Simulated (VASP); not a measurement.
# PbO (P4/nmm) in VASP: settings compared

PbO is run at these levels: PBEsol, LDA; tasks: vibrations by perturbation theory, elastic constants.

Program: VASP 6.6.1. These are calculated values, not measurements. Logs are shortened: lines on timing, memory, paths and dates and some standing lists are left out, and cuts for length are marked.

### Step 1. The cell of the first run

It takes space group P4/nmm (No. 129, tetragonal). The conventional cell has a = 3.990 Å, b = 3.990 Å, c = 5.010 Å, α = 90.00°, β = 90.00°, γ = 90.00°. Pb (site symmetry 4mm) has 4 O at 2.33 Å within 3.1 Å. Within 3.1 Å of O (site symmetry -4m2) lie 4 Pb at 2.33 Å and 4 O at 2.82 Å.

### Step 2. Vibrations by perturbation theory, PBEsol

INCAR

```
PREC = Accurate
ENCUT = 600
EDIFF = 1E-8
ISMEAR = -1
SIGMA = 0.05
LREAL = False
LASPH = True
NELM = 120
ALGO = Normal
ISIF = 2
LWAVE = False
LCHARG = True
GGA = PS
NBANDS = 28
IBRION = 8
NSW = 1
GGA_COMPAT = False
```

KPOINTS

```
regular mesh
0
Gamma
  7 7 6
```

POSCAR

```
PbO
1.0
    3.9900000000      0.0000000000      0.0000000000
    0.0000000000      3.9900000000      0.0000000000
    0.0000000000      0.0000000000      5.0100000000
Pb O
2 2
Direct
    0.5000000000      0.0000000000      0.7600000000
    0.0000000000      0.5000000000      0.2400000000
    0.5000000000      0.5000000000      0.0000000000
    0.0000000000      0.0000000000      0.0000000000
```

Potentials or basis: VASP PAW PBE potentials, release 64 (Pb_d, O).

On the command line:

```console
$ cat potpaw_PBE.64/Pb_d/POTCAR potpaw_PBE.64/O/POTCAR > POTCAR
$ mpirun -np 1 vasp_std > vasp.out
```

OUTCAR:

```text
PREC = Accurate
   ENCUT = 600
   EDIFF = 1E-8
   ISMEAR = -1
   LREAL = False
   LASPH = True
   NELM = 120
   ISIF = 2
   GGA = PS
   IBRION = 8
   NSW = 1

 ion  position               nearest neighbor table
   1  0.500  0.000  0.760-   3 2.33   4 2.33   3 2.33   4 2.33   2 3.71   2 3.71   2 3.71   2 3.71
                             2 3.84   2 3.84   2 3.84   2 3.84
   2  0.000  0.500  0.240-   3 2.33   4 2.33   4 2.33   3 2.33   1 3.71   1 3.71   1 3.71   1 3.71
                             1 3.84   1 3.84   1 3.84   1 3.84
   3  0.500  0.500  0.000-   1 2.33   2 2.33   1 2.33   2 2.33
   4  0.000  0.000  0.000-   1 2.33   2 2.33   2 2.33   1 2.33

  LATTYP: Found a simple tetragonal cell.
 ALAT       =     3.9900000000
 C/A-ratio  =     1.2556390977

  Lattice vectors:

 A1 = (   3.9900000000,   0.0000000000,   0.0000000000)
 A2 = (   0.0000000000,   3.9900000000,   0.0000000000)
 A3 = (   0.0000000000,   0.0000000000,   5.0100000000)

Analysis of symmetry for initial positions (statically):
=====================================================================
 Subroutine PRICEL returns:
 Original cell was already a primitive cell.

 Routine SETGRP: Setting up the symmetry group for a
 simple tetragonal supercell.

 Subroutine GETGRP returns: Found 16 space group operations
 (whereof  8 operations were pure point group operations)
 out of a pool of 16 trial point group operations.

The static configuration has the point symmetry D_2d.
 The point group associated with its full space group is D_4h.

Analysis of symmetry for dynamics (positions and initial velocities):
=====================================================================
 Subroutine PRICEL returns:
 Original cell was already a primitive cell.

 Routine SETGRP: Setting up the symmetry group for a
 simple tetragonal supercell.

 Subroutine GETGRP returns: Found 16 space group operations
 (whereof  8 operations were pure point group operations)
 out of a pool of 16 trial point group operations.

The dynamic configuration has the point symmetry D_2d.
 The point group associated with its full space group is D_4h.

 Subroutine INISYM returns: Found 16 space group operations
 (whereof  8 operations are pure point group operations),
 and found     1 'primitive' translations

----------------------------------------------------------------------------------------

                                     Primitive cell

  volume of cell :      79.7597

  direct lattice vectors                    reciprocal lattice vectors
     3.990000000  0.000000000  0.000000000     0.250626566  0.000000000  0.000000000
     0.000000000  3.990000000  0.000000000     0.000000000  0.250626566  0.000000000
     0.000000000  0.000000000  5.010000000     0.000000000  0.000000000  0.199600798

  length of vectors
     3.990000000  3.990000000  5.010000000     0.250626566  0.250626566  0.199600798

  position of ions in fractional coordinates (direct lattice)
     0.500000000  0.000000000  0.760000000
     0.000000000  0.500000000  0.240000000
     0.500000000  0.500000000  0.000000000
     0.000000000  0.000000000  0.000000000

  ion indices of the primitive-cell ions
   primitive index   ion index
                 1           1
                 2           2
[... 119 lines left out ...]
  ---------------------------------------------------
  free energy    TOTEN  =       -22.87292187 eV

  energy without entropy =      -22.87292180  energy(sigma->0) =      -22.87292183

 E-fermi :   5.5881     XC(G=0): -10.0712

 val. band max:        4.8917678444   @ k =   0.1429   0.0000   0.0000
 cond. band min:       6.2599126327   @ k =   0.4286   0.4286   0.0000
 fundamental gap:      1.3681447883
 Fermi energy:         5.5880974797

 k-point     1 :       0.0000    0.0000    0.0000
  band No.  band energies     occupation
      1     -13.2990      2.00000
      2     -12.7676      2.00000
      3     -11.0280      2.00000
      4     -11.0280      2.00000
      5     -10.9667      2.00000
      6     -10.9504      2.00000
[... 733 lines left out ...]
     27      14.1106      0.00000
     28      14.8458      0.00000

 [... further k-points ...]
[... 5 lines left out ...]
  --------------------------------------------------------------------------------------
  -------------------------------------------------------------------------------------
  Total       -0.3594532     -0.3594532     -0.5519306      0.0000000      0.0000000      0.0000000
  in kB       -7.2205354     -7.2205354    -11.0869359      0.0000000      0.0000000      0.0000000
  external PRESSURE =      -8.5093356 kB  Pullay stress =       0.0000000 kB

 VOLUME and BASIS-vectors are now :
 -----------------------------------------------------------------------------
  energy-cutoff  :      600.00
  volume of cell :       79.76
      direct lattice vectors                 reciprocal lattice vectors
     3.990000000  0.000000000  0.000000000     0.250626566  0.000000000  0.000000000
     0.000000000  3.990000000  0.000000000     0.000000000  0.250626566  0.000000000
     0.000000000  0.000000000  5.010000000     0.000000000  0.000000000  0.199600798

 POSITION                                       TOTAL-FORCE (eV/Angst)
 -----------------------------------------------------------------------------------
      1.99500      0.00000      3.80760        -0.000000      0.000000      0.290565
      0.00000      1.99500      1.20240         0.000000     -0.000000     -0.290565
      1.99500      1.99500      0.00000         0.000000      0.000000      0.000000
      0.00000      0.00000      0.00000         0.000000     -0.000000      0.000000
 -----------------------------------------------------------------------------------
    total drift:                                0.000000     -0.000000     -0.000000

  FREE ENERGIE OF THE ION-ELECTRON SYSTEM (eV)
  ---------------------------------------------------
  free  energy   TOTEN  =       -22.8729218672 eV

  energy  without entropy=      -22.8729217973  energy(sigma->0) =      -22.87292183

[... ionic steps 2 to 9 ...]

--------------------------------------- Ionic step       10  -------------------------------------------

------------------------ aborting loop because EDIFF is reached ----------------------------------------

[... ionic steps 11 to 11 ...]

--------------------------------------- Ionic step       12  -------------------------------------------

 Free energy of the ion-electron system (eV)
  ---------------------------------------------------
  ---------------------------------------------------
  free energy    TOTEN  =        -0.37072794 eV

  energy without entropy =       -0.37072794

------------------------ aborting loop because EDIFF is reached ----------------------------------------

 INTERNAL STRAIN TENSOR  FOR ION    3  DIRECTION 3   (eV/Angst):
 -----------------------------------------------------------------------------
     6.90739  0.00000  0.00000
     0.00000 -7.01343  0.00000
     0.00000  0.00000  0.09627

 INTERNAL STRAIN TENSOR FOR ION    4 for displacements in x,y,z  (eV/Angst):
          X           Y           Z          XY          YZ          ZX
  --------------------------------------------------------------------------------
  x     0.00000     0.00000     0.00000     0.00000     0.00000    -3.95986
  y     0.00000     0.00000     0.00000     0.00000     3.20811     0.00000
  z    -6.96041     6.96041     0.00000     0.00000     0.00000     0.00000

 SECOND DERIVATIVES (NOT SYMMETRIZED)
 ------------------------------------
               1X          1Y          1Z          2X          2Y          2Z          3X          3Y          3Z          4X          4Y          4Z
  1X    -4.474662    0.000000    0.000000    1.128775    0.000000    0.000000    0.563912    0.000000    0.000000    2.781975    0.000000    0.000000
  1Y     0.000000   -4.474662    0.000000    0.000000    1.128775    0.000000    0.000000    2.781975    0.000000    0.000000    0.563912    0.000000
  1Z     0.000000    0.000000  -11.998003    0.000000    0.000000    4.059386    0.000000    0.000000    3.969309    0.000000    0.000000    3.969309
  2X     1.128775    0.000000    0.000000   -4.474662    0.000000    0.000000    2.781975    0.000000    0.000000    0.563912    0.000000    0.000000
  2Y     0.000000    1.128775    0.000000    0.000000   -4.474662    0.000000    0.000000    0.563912    0.000000    0.000000    2.781975    0.000000
  2Z     0.000000    0.000000    4.059386    0.000000    0.000000  -11.998003    0.000000    0.000000    3.969309    0.000000    0.000000    3.969309
  3X     0.562626    0.000000    0.000000    2.779297    0.000000    0.000000   -6.435257    0.000000    0.000000    3.093334    0.000000    0.000000
  3Y     0.000000    2.779297    0.000000    0.000000    0.562626    0.000000    0.000000   -6.435257    0.000000    0.000000    3.093334    0.000000
  3Z     0.000000    0.000000    3.973890    0.000000    0.000000    3.973890    0.000000    0.000000   -7.270128    0.000000    0.000000   -0.677653
  4X     2.779297    0.000000    0.000000    0.562626    0.000000    0.000000    3.093334    0.000000    0.000000   -6.435257    0.000000    0.000000
  4Y     0.000000    0.562626    0.000000    0.000000    2.779297    0.000000    0.000000    3.093334    0.000000    0.000000   -6.435257    0.000000
  4Z     0.000000    0.000000    3.973890    0.000000    0.000000    3.973890    0.000000    0.000000   -0.677653    0.000000    0.000000   -7.270128

 Eigenvectors and eigenvalues of the dynamical matrix
 ----------------------------------------------------

   1 f  =   12.090658 THz    75.967842 2PiTHz  403.300926 cm-1    50.002919 meV
             X         Y         Z           dx          dy          dz
      1.995000  0.000000  3.807600     0.036466    0.030555   -0.000000
      0.000000  1.995000  1.202400    -0.036466   -0.030555   -0.000000
      1.995000  1.995000  0.000000     0.540763   -0.453114   -0.000000
      0.000000  0.000000  0.000000    -0.540763    0.453114    0.000000
[... 71 lines left out ...]
  12 f/i=    0.001701 THz     0.010685 2PiTHz    0.056727 cm-1     0.007033 meV
             X         Y         Z           dx          dy          dz
      1.995000  0.000000  3.807600    -0.000000    0.000000    0.681319
      0.000000  1.995000  1.202400    -0.000000    0.000000    0.681319
      1.995000  1.995000  0.000000    -0.000000    0.000000    0.189219
      0.000000  0.000000  0.000000    -0.000000    0.000000    0.189219

--------------------------------------------------------------------------------------------------------

 ELASTIC MODULI CONTR FROM IONIC RELAXATION (kBar)
 Direction    XX          YY          ZZ          XY          YZ          ZX
 --------------------------------------------------------------------------------
 XX        -578.6158     11.8682   -461.4930      0.0000      0.0000      0.0000
 YY          11.8682   -578.6158   -461.4930      0.0000      0.0000      0.0000
 ZZ        -461.4930   -461.4930   -751.5720      0.0000      0.0000      0.0000
 XY           0.0000      0.0000      0.0000      0.0000      0.0000      0.0000
 YZ           0.0000      0.0000      0.0000      0.0000   -213.3214      0.0000
 ZX           0.0000      0.0000      0.0000      0.0000      0.0000   -290.2866
 --------------------------------------------------------------------------------
```

Run time: 13 min. Hardware: 1 thread of Oxide Virtual Turin-like, shared host; peak memory 0.55 GiB.

What came out:

| Quantity | Value |
| --- | --- |
| Highest phonon frequency at Γ, LO-TO splitting left out | 403 cm⁻¹ |

Phonon frequencies in cm⁻¹ (negative: imaginary):
| q point | frequencies |
| --- | --- |
| (0.000, 0.000, 0.000) | 0 0 0 82 82 145 247 247 335 381 403 403 |

Caveat: the PAW data sets were made with another functional, which shifts forces and pressure a little; spin-orbit coupling is left out, which moves the levels of the heavy elements.

### Step 3. Elastic constants, LDA

INCAR

```
PREC = Accurate ; ENCUT = 600
EDIFF = 1E-8 ; ISMEAR = 0
SIGMA = 0.01 ; LREAL = False
LASPH = True ; NELM = 120
ALGO = Normal ; ISIF = 3
LWAVE = False ; LCHARG = False
GGA = CA ; IBRION = 6
NFREE = 2 ; POTIM = 0.015
NSW = 1 ; GGA_COMPAT = False
```

KPOINTS

```
regular mesh
0
Gamma
  5 5 5
```

POSCAR is that of step 2.

Potentials or basis: VASP PAW LDA potentials, release 64 (Pb_d, O).

On the command line:

```console
$ cat potpaw_LDA.64/Pb_d/POTCAR potpaw_LDA.64/O/POTCAR > POTCAR
$ mpirun -np 1 vasp_std > vasp.out
```

It took 17 min on 1 thread of Oxide Virtual Turin-like, shared host; peak memory 0.28 GiB.

The run converged. Its results:

```
Voigt bulk modulus                                      : 35 GPa
Highest phonon frequency at Γ, LO-TO splitting left out : 396 cm⁻¹
```

Phonon frequencies in cm⁻¹ (negative: imaginary):
```
              q point                              frequencies
(0.000, 0.000, 0.000)  0 0 0 81 81 144 240 240 333 380 396 396
```

Elastic tensor in Voigt notation (GPa, in the Cartesian axes of the cell as first typed):
```
73 62  9  0  0  0
62 73  9  0  0  0
 9  9 13  0  0  0
 0  0  0 16  0  0
 0  0  0  0 16  0
 0  0  0  0  0 60
```

Clamped-ion elastic tensor (GPa):
```
124  63  55   0   0   0
 63 124  55   0   0   0
 55  55  93   0   0   0
  0   0   0  39   0   0
  0   0   0   0  39   0
  0   0   0   0   0  60
```

On the elastic constants: the cell is under a tension of 3.5 GPa (a pressure of −3.5 GPa), the mean of the first three numbers on the first "in kB" line of OUTCAR. That line isn't among those quoted here. With IBRION = 6, VASP's tables follow a convention in which the nine constants of the upper-left block (C11, C12, …, C33) lack the cell's pressure, while stability, moduli and sound speeds follow from the slopes of stress against strain, which include it. So 3.5 GPa was taken from those nine, and the others, such as C44, are unchanged. That makes C11 73 GPa in place of 76, and the Voigt bulk modulus 35 GPa in place of 39.

Caveat: the cell is under stress, which shifts elastic constants; spin-orbit coupling is left out, which moves the levels of the heavy elements.
